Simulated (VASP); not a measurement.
## C21O: single point with PBE+D3(BJ)

System: C21O, a slab with vacuum.

```
C O
1.0
     5.03042    0.00000    0.00000
     0.00000    3.55705    0.00000
     0.00000    0.00000   23.42514
C O
21 1
Direct
  0.25000 0.00000 0.17076
  0.75000 0.00000 0.17076
  0.00000 0.25000 0.17076
  0.50000 0.25000 0.17076
  0.00000 0.50000 0.22444
  0.50000 0.50000 0.22444
  0.25000 0.75000 0.22444
  0.75000 0.75000 0.22444
  0.25000 0.00238 0.27799
  0.75000 0.00238 0.27799
  0.00000 0.24762 0.27799
  0.50000 0.24762 0.27799
  0.00000 0.50947 0.33316
  0.50000 0.50947 0.33316
  0.25000 0.74053 0.33316
  0.75000 0.74053 0.33316
  0.25000 0.02867 0.37887
  0.75000 0.02867 0.37887
  0.00000 0.22133 0.37887
  0.50000 0.22133 0.37887
  0.50000 0.52867 0.57311
  0.50000 0.52867 0.52402
```

```
Program                : VASP 6.6.1
Task                   : single point
Functional             : PBE
Dispersion             : D3(BJ)
Potentials or basis    : VASP PAW PBE potentials, release 64 (C, O)
Cutoff                 : 520 eV
k mesh                 : 5 × 8 × 1
Occupations            : gaussian, width 0.05 eV
Spin                   : no spin polarisation
Dipole correction      : yes
Further INCAR settings : LREAL = Auto; ALGO = Normal; EDIFF = 1e-07; NBANDS = 62
```

```json
{"Largest force": "4.363 eV/Å", "Band gap on the k mesh": "zero (bands 45 and 46 overlap by 0.03 eV)", "Dispersion energy per atom": "-0.141 eV"}
```

Forces in eV/Å, atoms in the order of the input:
```
C    0.000  4.259  0.940
C    0.000  4.259  0.940
C    0.000 -4.260  0.941
C    0.000 -4.260  0.937
C    0.000  1.061 -0.984
C    0.000  1.063 -0.979
C   -0.001 -1.063 -0.981
C    0.001 -1.063 -0.981
C    0.000 -0.015  0.011
C    0.000 -0.015  0.011
C    0.000  0.013  0.015
C    0.000  0.010  0.007
C    0.000  0.006 -0.013
C    0.000  0.004  0.002
C    0.004 -0.004 -0.010
C   -0.004 -0.004 -0.010
C    0.004 -0.002  0.055
C   -0.004 -0.002  0.055
C    0.000  0.005  0.058
C    0.000 -0.012  0.016
C    0.000  0.007 -0.734
O    0.000  0.010  0.702
```

Levels at points of the mesh, in eV from the Fermi level:
| k point | band 43 | band 44 | band 45 | band 46 | band 47 | band 48 |
| --- | --- | --- | --- | --- | --- | --- |
| (0.00, 0.00, 0.00) | -0.71 | -0.71 | -0.04 | -0.04 | 0.13 | 1.51 |
| (0.00, 0.50, 0.00) | -0.37 | -0.16 | -0.16 | 0.14 | 0.64 | 0.65 |

It took 28 min on 1 thread of AMD EPYC 7R13 (shared host), peak memory 0.6 GiB.
